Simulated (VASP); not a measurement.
# BP (P1) in VASP: relaxation of cell and atoms with PBE

Aim: the relaxation of cell and atoms of BP with PBE.

All numbers are computed with VASP 6.6.1; they aren't measurements. Logs are shortened: lines on timing, memory, paths and dates and some standing lists are left out, and cuts for length are marked.

### 1 The cell of the first run

The typed cell holds 4 atoms: a = 3.182 Å, b = 3.155 Å, c = 5.418 Å, α = 73.75°, β = 72.63°, γ = 60.92°.

### 2 Relaxation of cell and atoms, PBE

INCAR

```
ALGO     = Normal         # electronic algorithm
EDIFF    = 1E-6           # SCF threshold, eV
EDIFFG   = -0.025         # ionic threshold
ENCUT    = 600            # plane-wave cutoff, eV
GGA      = PE             # functional
IBRION   = 2              # ionic algorithm
ISIF     = 3              # what is computed and relaxed
ISMEAR   = 0              # smearing method
LASPH    = True           # aspherical terms in the spheres
LCHARG   = False          # write CHGCAR
LREAL    = False          # projectors in reciprocal space
LWAVE    = False          # write WAVECAR
NELM     = 80             # most SCF steps
NSW      = 80             # ionic steps
PREC     = Accurate       # precision mode
SIGMA    = 0.1            # smearing width, eV
```

KPOINTS

```
k-points
0
Gamma
  6 6 6
```

POSCAR

```
BP
1.0
   -2.2442175781      0.0350683167     -2.2550073316
   -2.2145382514     -2.2467345924      0.0053889901
   -4.4317231748      2.2439922742      2.1632270335
B P
2 2
Direct
    0.4999321832      0.4980516703      0.4847675723
    1.0227940960      0.9923867253      0.0042658344
    0.6038507303      0.6389996178      0.1288856287
    0.1234229904      0.1205619865      0.6320809646
```

Potentials or basis: VASP PAW PBE potentials, release 64 (B, P).

Started as:

```bash
$ cat potpaw_PBE.64/B/POTCAR potpaw_PBE.64/P/POTCAR > POTCAR
$ mpirun -np 1 vasp_std > vasp.out
```

OUTCAR:

```text
EDIFF = 1E-6
   EDIFFG = -0.025
   ENCUT = 600
   GGA = PE
   IBRION = 2
   ISIF = 3
   ISMEAR = 0
   LASPH = True
   LREAL = False
   NELM = 80
   NSW = 80
   PREC = Accurate

 ion  position               nearest neighbor table
   1  0.500  0.498  0.485-   3 1.82   4 1.94   4 1.99   4 2.03
   2  0.023  0.992  0.004-   3 1.85   4 1.90   3 1.99   3 2.00
   3  0.604  0.639  0.129-   1 1.82   2 1.85   2 1.99   2 2.00
   4  0.123  0.121  0.632-   2 1.90   1 1.94   1 1.99   1 2.03

  Warning from LATTYP: Got some problem with cell dimensions!
  Tried to take original basis but could not verify dimensions!
  LATTYP: Found a triclinic cell.
 ALAT       =     5.5149835451
 B/A-ratio  =     0.5720203890
 C/A-ratio  =     1.6200787861
 COS(alpha) =     0.0035249659
 COS(beta)  =     0.4168826681
 COS(gamma) =     0.8636087028

  Lattice vectors:

 A1 = (   2.1848589247,   4.5285375015,  -2.2657853118)
 A2 = (   2.2145382514,   2.2467345924,  -0.0053889901)
 A3 = (  -0.0863913081,   0.1079472683,  -8.9336380184)

Analysis of symmetry for initial positions (statically):
=====================================================================
 Subroutine PRICEL returns:
 Original cell was already a primitive cell.

 Routine SETGRP: Setting up the symmetry group for a
 triclinic supercell.

 Subroutine GETGRP returns: Found  1 space group operations
 (whereof  1 operations were pure point group operations)
 out of a pool of  2 trial point group operations.

The static configuration has the point symmetry C_1 .

Analysis of symmetry for dynamics (positions and initial velocities):
=====================================================================
 Subroutine PRICEL returns:
 Original cell was already a primitive cell.

 Routine SETGRP: Setting up the symmetry group for a
 triclinic supercell.

 Subroutine GETGRP returns: Found  1 space group operations
 (whereof  1 operations were pure point group operations)
 out of a pool of  2 trial point group operations.

The dynamic configuration has the point symmetry C_1 .

 Subroutine INISYM returns: Found  1 space group operations
 (whereof  1 operations are pure point group operations),
 and found     1 'primitive' translations

----------------------------------------------------------------------------------------

                                     Primitive cell

[... 128 lines left out ...]
  energy-cutoff  :      600.00
  volume of cell :       44.76
 maximum number of plane-waves:      1507
 NGX is ok and might be reduce to    28
   NGX = 13   NGY = 13   NGZ = 21

--------------------------------------- Ionic step        1  -------------------------------------------

 number of electron      16.0000000 magnetization

 Free energy of the ion-electron system (eV)
  ---------------------------------------------------
  ext. energy  EPLUGINS =         0.00000000
  ---------------------------------------------------
  free energy    TOTEN  =       -25.44931702 eV

  energy without entropy =      -25.44930034  energy(sigma->0) =      -25.44930868

------------------------ aborting loop because EDIFF is reached ----------------------------------------

  FORCE on cell =-STRESS in cart. coord.  units (eV):
  Direction    XX          YY          ZZ          XY          YZ          ZX
  --------------------------------------------------------------------------------------
  -------------------------------------------------------------------------------------
  Total        3.3637730      2.4662732      2.8852577     -1.2838892      1.8499451     -1.3409980
  in kB      120.4041724     88.2787234    103.2760133    -45.9560188     66.2176387    -48.0001952
  external PRESSURE =     103.9863030 kB  Pullay stress =       0.0000000 kB
[... 95 lines left out ...]
  FREE ENERGIE OF THE ION-ELECTRON SYSTEM (eV)
  ---------------------------------------------------
  free  energy   TOTEN  =       -25.8151050606 eV

  energy  without entropy=      -25.8151050606  energy(sigma->0) =      -25.81510506

[... ionic steps 4 to 10 ...]

--------------------------------------- Ionic step       11  -------------------------------------------

 number of electron      16.0000000 magnetization

------------------------ aborting loop because EDIFF is reached ----------------------------------------
[... 71 lines left out ...]
--------------------------------------- Ionic step       13  -------------------------------------------

 number of electron      16.0000000 magnetization

 Free energy of the ion-electron system (eV)
  ---------------------------------------------------
  ext. energy  EPLUGINS =         0.00000000
  ---------------------------------------------------
  free energy    TOTEN  =       -25.84739239 eV

  energy without entropy =      -25.84739239  energy(sigma->0) =      -25.84739239

 E-fermi :   7.8326     XC(G=0): -10.8797

 val. band max:        7.3731952145   @ k =   0.0000   0.0000   0.0000
 cond. band min:       8.7013373598   @ k =   0.0000   0.5000   0.5000
 fundamental gap:      1.3281421453
 Fermi energy:         7.8325720404

 k-point     1 :       0.0000    0.0000    0.0000
  band No.  band energies     occupation
      1      -8.0430      2.00000
      2      -4.7336      2.00000
      3      -1.6244      2.00000
      4       5.6002      2.00000
      5       5.6107      2.00000
      6       7.3574      2.00000
      7       7.3623      2.00000
      8       7.3732      2.00000
      9      10.7466      0.00000
     10      10.7517      0.00000
     11      10.7661      0.00000
     12      11.0931      0.00000
[... 331 lines left out ...]
 k-point    24 :       0.5000    0.0000    0.1667
  band No.  band energies     occupation
      1      -4.5919      2.00000
      2      -3.9620      2.00000
      3      -0.9366      2.00000
      4      -0.1688      2.00000
      5       2.2252      2.00000
      6       3.6914      2.00000
      7       3.7963      2.00000
      8       4.7983      2.00000
      9       9.2854      0.00000
     10      10.6527      0.00000
     11      11.5341      0.00000
     12      13.6975      0.00000

 [... further k-points ...]

------------------------ aborting loop because EDIFF is reached ----------------------------------------

  FORCE on cell =-STRESS in cart. coord.  units (eV):
  Direction    XX          YY          ZZ          XY          YZ          ZX
  --------------------------------------------------------------------------------------
  -------------------------------------------------------------------------------------
  Total       -0.0361649      0.0283190     -0.0230807     -0.0079064      0.0054277      0.0022092
  in kB       -1.2325703      0.9651678     -0.7866353     -0.2694660      0.1849874      0.0752937
  external PRESSURE =      -0.3513459 kB  Pullay stress =       0.0000000 kB
[... 19 lines left out ...]
  FREE ENERGIE OF THE ION-ELECTRON SYSTEM (eV)
  ---------------------------------------------------
  free  energy   TOTEN  =       -25.8473923919 eV

  energy  without entropy=      -25.8473923919  energy(sigma->0) =      -25.84739239

 reached required accuracy - stopping structural energy minimisation
```

It took 4 min on 1 thread of Intel Xeon 6975P-C (Granite Rapids), shared host; peak memory 0.23 GiB.

Results:

| Item | Value |
| --- | --- |
| Free energy | -25.8474 eV |
| Relaxed volume | 11.75 Å³/atom |
| Relaxed cell | a = 3.217 Å, b = 3.216 Å, c = 5.567 Å, α = 73.16°, β = 73.20°, γ = 59.98° |
| Space group after relaxing (to 0.05 Å) | F-43m (No. 216) |
| Energy gained by relaxing | 99.5 meV/atom |
| Ionic steps | 13 |
| Pressure after relaxing | 0.0 GPa |
| Largest force after relaxing | 0.010 eV/Å |
| Band gap on the k mesh | 1.33 eV |

Forces on the atoms (eV/Å):
```
B   -0.005 -0.001  0.005
B   -0.003  0.003  0.000
P    0.007  0.002  0.003
P    0.002 -0.004 -0.009
```

Step by step:
```tsv
step	energy change (eV)	largest force (eV/Å)	pressure (GPa)	volume (Å³)
1	0.0000	3.1157	10.40	44.76
2	-0.0068	2.3194	-5.37	49.59
3	-0.3658	0.6700	0.28	46.96
4	-0.3661	0.6708	0.47	46.90
5	-0.3904	0.3228	-1.17	47.35
6	-0.3944	0.1849	-0.79	47.23
7	-0.3966	0.0812	0.29	46.92
8	-0.3966	0.0708	0.19	46.95
9	-0.3971	0.0568	0.08	46.98
10	-0.3973	0.0707	-0.03	47.01
11	-0.3976	0.0498	-0.07	47.02
12	-0.3980	0.0292	-0.18	47.05
13	-0.3981	0.0095	-0.04	47.01
```

Final structure:
```
B P
1.0
    -2.27521    0.00003   -2.27460
    -2.27512   -2.27348    0.00006
    -4.54693    2.26937    2.27189
B P
2 2
Direct
  0.49991 0.49977 0.50006
  0.00004 0.00016 0.00006
  0.62517 0.62521 0.12492
  0.12488 0.12486 0.62496
```
